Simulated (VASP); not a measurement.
# Mg3NiSe4 (P-4m2) in VASP: single point with PBEsol

Aim: the single point of Mg3NiSe4 with PBEsol.

Everything below comes from runs of VASP 6.6.1. Logs are shortened: lines on timing, memory, paths and dates and some standing lists are left out, and cuts for length are marked.

**1. The cell of the first run**

It takes space group P-4m2 (No. 115, tetragonal). Conventional cell: a = 4.298 Å, b = 4.298 Å, c = 10.678 Å, α = 90.00°, β = 90.00°, γ = 90.00°. Mg (site symmetry 2mm) has 4 Se at 2.60 to 2.61 Å within 3.4 Å. Mg (site symmetry -4m2) has 4 Se at 2.60 Å within 3.4 Å. Ni (site symmetry -4m2) has 4 Se at 2.34 Å within 3.1 Å. Within 3.4 Å of Se (site symmetry 2mm) lie 4 Mg at 2.60 to 2.61 Å. Within 3.1 Å of Se (site symmetry 2mm) lie 2 Ni at 2.34 Å and 2 Mg at 2.60 Å.

**2. Single point, PBEsol**

The input, INCAR:

```
SYSTEM = Mg3NiSe4
  ALGO = Normal
  EDIFF = 1E-7
  ENCUT = 520
  GGA = PS
  ISIF = 2
  ISMEAR = 0
  LASPH = .True.
  LCHARG = .False.
  LREAL = .False.
  LWAVE = .False.
  NBANDS = 30
  NELM = 80
  PREC = Accurate
  SIGMA = 0.1
```

The input, KPOINTS:

```
k-points
0
Gamma
  10 10 4
  0 0 0
```

The input, POSCAR:

```
Mg3NiSe4
1.0
    4.2975886374      0.0000000000      0.0000000000
    0.0000000000      4.2975886374      0.0000000000
    0.0000000000      0.0000000000     10.6776853087
Mg Ni Se
3 1 4
Direct
    0.5000000000      0.5000000000      0.2237503379
    0.0000000000      0.0000000000      0.5000000000
    0.5000000000      0.5000000000      0.7762496621
    0.0000000000      0.0000000000      0.0000000000
    0.5000000000      0.0000000000      0.3621681266
    0.0000000000      0.5000000000      0.6378318734
    0.5000000000      0.0000000000      0.9136764436
    0.0000000000      0.5000000000      0.0863235564
```

Potentials or basis: VASP PAW PBE potentials, release 64 (Mg, Ni, Se).

On the command line:

```console
cat potpaw_PBE.64/Mg/POTCAR potpaw_PBE.64/Ni/POTCAR potpaw_PBE.64/Se/POTCAR > POTCAR
mpirun -np 1 vasp_std > vasp.out
```

OUTCAR:

```text
SYSTEM = Mg3NiSe4
   EDIFF = 1E-7
   ENCUT = 520
   GGA = PS
   ISIF = 2
   ISMEAR = 0
   LASPH = .True.
   LREAL = .False.
   NELM = 80
   PREC = Accurate

 ion  position               nearest neighbor table
   1  0.500  0.500  0.224-   8 2.60   8 2.60   5 2.61   5 2.61
   2  0.000  0.000  0.500-   5 2.60   6 2.60   6 2.60   5 2.60
   3  0.500  0.500  0.776-   7 2.60   7 2.60   6 2.61   6 2.61
   4  0.000  0.000  0.000-   7 2.34   8 2.34   8 2.34   7 2.34
   5  0.500  0.000  0.362-   2 2.60   2 2.60   1 2.61   1 2.61
   6  0.000  0.500  0.638-   2 2.60   2 2.60   3 2.61   3 2.61
   7  0.500  0.000  0.914-   4 2.34   4 2.34   3 2.60   3 2.60
   8  0.000  0.500  0.086-   4 2.34   4 2.34   1 2.60   1 2.60

  LATTYP: Found a simple tetragonal cell.
 ALAT       =     4.2975886374
 C/A-ratio  =     2.4845759354

  Lattice vectors:

 A1 = (   4.2975886374,   0.0000000000,   0.0000000000)
 A2 = (   0.0000000000,   4.2975886374,   0.0000000000)
 A3 = (   0.0000000000,   0.0000000000,  10.6776853087)

Analysis of symmetry for initial positions (statically):
=====================================================================
 Subroutine PRICEL returns:
 Original cell was already a primitive cell.

 Routine SETGRP: Setting up the symmetry group for a
 simple tetragonal supercell.

 Subroutine GETGRP returns: Found  8 space group operations
 (whereof  8 operations were pure point group operations)
 out of a pool of 16 trial point group operations.

The static configuration has the point symmetry D_2d.

Analysis of symmetry for dynamics (positions and initial velocities):
=====================================================================
 Subroutine PRICEL returns:
 Original cell was already a primitive cell.

 Routine SETGRP: Setting up the symmetry group for a
 simple tetragonal supercell.

 Subroutine GETGRP returns: Found  8 space group operations
 (whereof  8 operations were pure point group operations)
 out of a pool of 16 trial point group operations.

The dynamic configuration has the point symmetry D_2d.

 Subroutine INISYM returns: Found  8 space group operations
 (whereof  8 operations are pure point group operations),
 and found     1 'primitive' translations

----------------------------------------------------------------------------------------

                                     Primitive cell

  volume of cell :     197.2090

  direct lattice vectors                    reciprocal lattice vectors
     4.297588637  0.000000000  0.000000000     0.232688627  0.000000000  0.000000000
     0.000000000  4.297588637  0.000000000     0.000000000  0.232688627  0.000000000
     0.000000000  0.000000000 10.677685309     0.000000000  0.000000000  0.093653256

  length of vectors
     4.297588637  4.297588637 10.677685309     0.232688627  0.232688627  0.093653256

  position of ions in fractional coordinates (direct lattice)
     0.500000000  0.500000000  0.223750338
     0.000000000  0.000000000  0.500000000
     0.500000000  0.500000000  0.776249662
     0.000000000  0.000000000  0.000000000
     0.500000000  0.000000000  0.362168127
     0.000000000  0.500000000  0.637831873
     0.500000000  0.000000000  0.913676444
     0.000000000  0.500000000  0.086323556

  ion indices of the primitive-cell ions
   primitive index   ion index
                 1           1
                 2           2
                 3           3
                 4           4
                 5           5
                 6           6
                 7           7
                 8           8

----------------------------------------------------------------------------------------

 KPOINTS: k-points

Automatic generation of k-mesh.
 Grid dimensions read from file:
 generate k-points for:   10   10    4

 Generating k-lattice:

  Cartesian coordinates                     Fractional coordinates (reciprocal lattice)
     0.023268863  0.000000000  0.000000000     0.100000000  0.000000000  0.000000000
     0.000000000  0.023268863  0.000000000     0.000000000  0.100000000  0.000000000
     0.000000000  0.000000000  0.023413314     0.000000000  0.000000000  0.250000000

  Length of vectors
     0.023268863  0.023268863  0.023413314

  Shift w.r.t. Gamma in fractional coordinates (k-lattice)
     0.000000000  0.000000000  0.000000000

 Subroutine IBZKPT returns following result:
 ===========================================

 Found     63 irreducible k-points:

 Following reciprocal coordinates:
            Coordinates               Weight
  0.000000  0.000000  0.000000      1.000000
  0.100000  0.000000  0.000000      4.000000
  0.200000  0.000000  0.000000      4.000000
  0.300000  0.000000  0.000000      4.000000
  0.400000  0.000000  0.000000      4.000000
  0.500000  0.000000  0.000000      2.000000
[... 16 lines left out ...]
  0.100000  0.000000  0.250000      8.000000
  0.200000  0.000000  0.250000      8.000000
 [... further k-points ...]
   k-points           NKPTS =     63   k-points in BZ     NKDIM =     63   number of bands    NBANDS=     30
   number of dos      NEDOS =    301   number of ions     NIONS =      8
   total plane-waves  NPLWV =  81920
   dimension x,y,z NGX =    32 NGY =   32 NGZ =   80
   dimension x,y,z NGXF=    64 NGYF=   64 NGZF=  160
   ions per type =               3   1   4
   NGX,Y,Z   is equivalent  to a cutoff of  12.38, 12.38, 12.46 a.u.
   NGXF,Y,Z  is equivalent  to a cutoff of  24.76, 24.76, 24.91 a.u.
 SYSTEM =  Mg3NiSe4
   PREC   = accura    normal or accurate (medium, high low for compatibility)
   ISTART =      0    job   : 0-new  1-cont  2-samecut
   ICHARG =      2    charge: 1-file 2-atom 10-const
   ISPIN  =      1    spin polarized calculation?
   LNONCOLLINEAR =      F non collinear calculations
   LSORBIT =      F    spin-orbit coupling
   LASPH  =      T    aspherical Exc in radial PAW
   ENCUT  =  520.0 eV  38.22 Ry    6.18 a.u.   7.99  7.99 19.85*2*pi/ulx,y,z
   NELM   =     80;   NELMIN=  2; NELMDL= -5     # of ELM steps
   EDIFF  = 0.1E-06   stopping-criterion for ELM
   LREAL  =      F    real-space projection
   EDIFFG = 0.1E-05   stopping-criterion for IOM
   NSW    =      0    number of steps for IOM
   IBRION =     -1    ionic relax: 0-MD 1-quasi-New 2-CG
   NFREE  =      0    steps in history (QN), initial steepest desc. (CG)
   ISIF   =      2    stress and relaxation
   ISYM   =      2    0-nonsym 1-usesym 2-fastsym
   POTIM  = 0.5000    time-step for ionic-motion
   TEBEG  =    0.0;   TEEND  =   0.0 temperature during run
   PSTRESS=    0.0 pullay stress
   NELECT =      40.0000    total number of electrons
   NUPDOWN=      -1.0000    fix difference up-down
   EMIN   =  10.00;   EMAX   =-10.00  energy-range for DOS
   EFERMI =   0.00;   METHOD = LEGACY
   ISMEAR =     0;   SIGMA  =   0.10  broadening in eV -4-tet -1-fermi 0-gaus
   EFERMI_NEDOS =   21; number of points for ismear=-14 and -15
   IALGO  =     38    algorithm
   IMIX   =      4    mixing-type and parameters
     AMIX     =   0.40;   BMIX     =  1.00
     AMIX_MAG =   1.60;   BMIX_MAG =  1.00
  volume/ion in A,a.u.               =      24.65       166.35
  Fermi-wavevector in a.u.,A,eV,Ry     =   0.961876  1.817683 12.588192  0.925206
  Thomas-Fermi vector in A             =   2.091286
   LORBIT       =      0    0 simple, 1 ext, 2 COOP (PROOUT), +10 PAW based schemes
   GGA     = PS    functional components
   LHFCALC =     F    Hartree Fock is set to
   AEXX    =    0.0000 exact exchange contribution
   IVDW    =     0    specifies the selected vdW correction
   LEPSILON=     F    determine dielectric tensor
   LRPA    =     F    only Hartree local field effects (RPA)
 non-spin polarized calculation
 Gauss-broadening in eV      SIGMA  =   0.10
  energy-cutoff  :      520.00
  volume of cell :      197.21
 maximum number of plane-waves:      5352
 NGX is ok and might be reduce to    32

 number of electron      39.9999978 magnetization

 Free energy of the ion-electron system (eV)
  ---------------------------------------------------
  ext. energy  EPLUGINS =         0.00000000
  ---------------------------------------------------
  free energy    TOTEN  =       -33.77100001 eV

  energy without entropy =      -33.75831524  energy(sigma->0) =      -33.76465762

 E-fermi :   2.4763     XC(G=0):  -8.7405

 val. band max:        2.4706019482   @ k =   0.4000   0.3000   0.2500
 cond. band min:       2.4854245320   @ k =   0.4000   0.3000   0.5000
 fundamental gap:      0.0148225838
 Fermi energy:         2.4763062292

 k-point     1 :       0.0000    0.0000    0.0000
  band No.  band energies     occupation
      1     -11.1878      2.00000
      2     -10.2913      2.00000
      3     -10.1979      2.00000
      4      -9.8286      2.00000
      5      -1.7071      2.00000
      6      -1.6709      2.00000
[... 22 lines left out ...]
     29       8.3256      0.00000
     30       8.3256      0.00000

 k-point     2 :       0.1000    0.0000    0.0000
  band No.  band energies     occupation
      1     -11.1492      2.00000
      2     -10.2698      2.00000
      3     -10.1920      2.00000
      4      -9.8370      2.00000
      5      -1.7485      2.00000
      6      -1.6685      2.00000
[... 22 lines left out ...]
     29       8.1644      0.00000
     30       8.3700      0.00000

 k-point     3 :       0.2000    0.0000    0.0000
  band No.  band energies     occupation
      1     -11.0381      2.00000
      2     -10.2109      2.00000
      3     -10.1843      2.00000
      4      -9.8621      2.00000
      5      -1.9925      2.00000
      6      -1.7229      2.00000
[... 22 lines left out ...]
     29       7.9619      0.00000
     30       8.2212      0.00000

 k-point     4 :       0.3000    0.0000    0.0000
  band No.  band energies     occupation
      1     -10.8696      2.00000
      2     -10.2076      2.00000
      3     -10.1286      2.00000
      4      -9.8981      2.00000
      5      -2.2988      2.00000
      6      -2.0216      2.00000
[... 22 lines left out ...]
     29       8.1282      0.00000
     30       8.2218      0.00000

 k-point     5 :       0.4000    0.0000    0.0000
  band No.  band energies     occupation
      1     -10.6694      2.00000
      2     -10.2978      2.00000
      3     -10.0450      2.00000
      4      -9.9340      2.00000
      5      -2.5187      2.00000
      6      -2.2942      2.00000
[... 22 lines left out ...]
     29       7.9339      0.00000
     30       7.9948      0.00000
[... 526 lines left out ...]
     29       9.2224      0.00000
     30       9.6250      0.00000

 k-point    22 :       0.0000    0.0000    0.2500
  band No.  band energies     occupation
      1     -11.1844      2.00000
      2     -10.3656      2.00000
      3     -10.0929      2.00000
      4      -9.8625      2.00000
      5      -1.8554      2.00000
      6      -1.5392      2.00000
[... 22 lines left out ...]
     29       8.3258      0.00000
     30       8.3258      0.00000

 k-point    23 :       0.1000    0.0000    0.2500
  band No.  band energies     occupation
      1     -11.1459      2.00000
      2     -10.3441      2.00000
      3     -10.0896      2.00000
      4      -9.8682      2.00000
      5      -1.8785      2.00000
      6      -1.6039      2.00000
[... 22 lines left out ...]
     29       8.1067      0.00000
     30       8.3182      0.00000

 k-point    24 :       0.2000    0.0000    0.2500
  band No.  band energies     occupation
      1     -11.0353      2.00000
      2     -10.2878      2.00000
      3     -10.0879      2.00000
      4      -9.8842      2.00000
      5      -2.0454      2.00000
      6      -1.7487      2.00000
[... 22 lines left out ...]
     29       7.9852      0.00000
     30       8.2540      0.00000

 [... further k-points ...]
[... 5 lines left out ...]
  --------------------------------------------------------------------------------------
  -------------------------------------------------------------------------------------
  Total       -2.5598692     -2.5598692     -2.0419094      0.0000000      0.0000000      0.0000000
  in kB      -20.7970412    -20.7970412    -16.5890015      0.0000000      0.0000000      0.0000000
  external PRESSURE =     -19.3943613 kB  Pullay stress =       0.0000000 kB

 VOLUME and BASIS-vectors are now :
 -----------------------------------------------------------------------------
  energy-cutoff  :      520.00
  volume of cell :      197.21
      direct lattice vectors                 reciprocal lattice vectors
     4.297588637  0.000000000  0.000000000     0.232688627  0.000000000  0.000000000
     0.000000000  4.297588637  0.000000000     0.000000000  0.232688627  0.000000000
     0.000000000  0.000000000 10.677685309     0.000000000  0.000000000  0.093653256

 POSITION                                       TOTAL-FORCE (eV/Angst)
 -----------------------------------------------------------------------------------
      2.14879      2.14879      2.38914         0.000000      0.000000     -0.012666
      0.00000      0.00000      5.33884         0.000000      0.000000      0.000000
      2.14879      2.14879      8.28855         0.000000      0.000000      0.012666
      0.00000      0.00000      0.00000         0.000000      0.000000      0.000000
      2.14879      0.00000      3.86712         0.000000      0.000000     -0.006663
      0.00000      2.14879      6.81057        -0.000000     -0.000000      0.006663
      2.14879      0.00000      9.75595        -0.000000     -0.000000      0.177839
      0.00000      2.14879      0.92174         0.000000      0.000000     -0.177839
 -----------------------------------------------------------------------------------
    total drift:                                0.000000      0.000000      0.000000

  FREE ENERGIE OF THE ION-ELECTRON SYSTEM (eV)
  ---------------------------------------------------
  free  energy   TOTEN  =       -33.7710000110 eV

  energy  without entropy=      -33.7583152379  energy(sigma->0) =      -33.76465762
```

It took 4.3 min on 1 thread of Intel Xeon Platinum 8488C (Sapphire Rapids), shared host; peak memory 0.52 GiB.

What came out:

```
Free energy            : -33.7710 eV
Pressure               : -1.9 GPa
Largest force          : 0.178 eV/Å
Band gap on the k mesh : zero (bands 20 and 21 overlap by 0.91 eV)
```

Forces on the atoms (eV/Å):
```
Mg   0.000  0.000 -0.013
Mg   0.000  0.000  0.000
Mg   0.000  0.000  0.013
Ni   0.000  0.000  0.000
Se   0.000  0.000 -0.007
Se   0.000  0.000  0.007
Se   0.000  0.000  0.178
Se   0.000  0.000 -0.178
```

Levels at points of the mesh, in eV from the Fermi level:
```csv
k point,band 18,band 19,band 20,band 21,band 22,band 23
"(0.00, 0.00, 0.00)",-0.89,0.13,0.34,0.34,1.23,1.98
"(0.50, 0.00, 0.00)",-1.10,-0.73,-0.36,0.45,2.61,2.74
"(0.50, 0.50, 0.00)",-1.42,-1.37,-1.02,-0.47,2.27,2.27
"(0.00, 0.00, 0.50)",-0.89,-0.20,0.33,0.33,2.11,2.36
"(0.50, 0.00, 0.50)",-1.13,-0.73,-0.36,0.35,3.13,3.18
"(0.50, 0.50, 0.50)",-1.39,-1.35,-0.99,-0.56,2.76,2.76
```

Caveat: the PAW data sets were made with another functional, which shifts forces and pressure a little; the run has no spin polarisation. Spin polarisation is off, so any magnetic state and its effect on volume and gap are missing.
